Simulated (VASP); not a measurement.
A run of VASP 6.6.1 is set up as follows.

File POSCAR:

```
BP
1.0
    0.0000000000      2.1554244777      2.1554244777
    2.1554244777      0.0000000000      2.1554244777
    2.1554244777      2.1554244777      0.0000000000
B P
1 1
Direct
    0.0000000000      0.0000000000      0.0000000000
    0.5000000000      0.5000000000      0.5000000000
```

INCAR.step1

```
SYSTEM = BP
PREC = Accurate
ENCUT = 420
EDIFF = 1E-5
ISMEAR = -1
SIGMA = 0.02
LREAL = .FALSE.
LASPH = .TRUE.
NELM = 120
ALGO = Normal
ISIF = 2
LWAVE = .TRUE.
NBANDS = 11
GGA = PE
GGA_COMPAT = .FALSE.
```

The input INCAR.step2:

```
SYSTEM = BP
PREC = Accurate
ENCUT = 420
EDIFF = 1E-6
ISMEAR = -1
SIGMA = 0.02
LREAL = .FALSE.
LASPH = .TRUE.
NELM = 120
ALGO = Normal
ISIF = 2
LWAVE = .FALSE.
LCHARG = .TRUE.
GGA = PE
LHFCALC = .TRUE.
AEXX = 0.3
PRECFOCK = Normal
LELF = .TRUE.
LVHAR = .TRUE.
NBANDS = 11
ISTART = 1
GGA_COMPAT = .FALSE.
```

The input KPOINTS:

```
Automatic mesh
0
G
  4 4 4
  0 0 0
```

Potentials or basis: VASP PAW PBE potentials, release 64 (B, P).

Run with:

```sh
$ cat potpaw_PBE.64/B/POTCAR potpaw_PBE.64/P/POTCAR > POTCAR
$ cp INCAR.step1 INCAR
$ mpirun -np 1 vasp_std > vasp.out
$ cp INCAR.step2 INCAR
$ mpirun -np 1 vasp_std > vasp.out
```

(1) Predict the band gap on the k mesh.

(2) Estimate the pressure.

Answers

(1) zero (bands 4 and 5 overlap by 4.85 eV).

(2) -5.1 GPa.

Caveat: the k points lie up to 0.63 Å⁻¹ apart, too coarse for converged energies and pressures of a metal; the structure was generated, so it needn't be the stable form of BP; the PAW data sets were made with another functional, which shifts forces and pressure a little.

Run time: the VASP run behind this (2 atoms in its input) took 82 s on one MPI rank of Intel Xeon 8259CL. The host was shared with other jobs, which can slow a run.
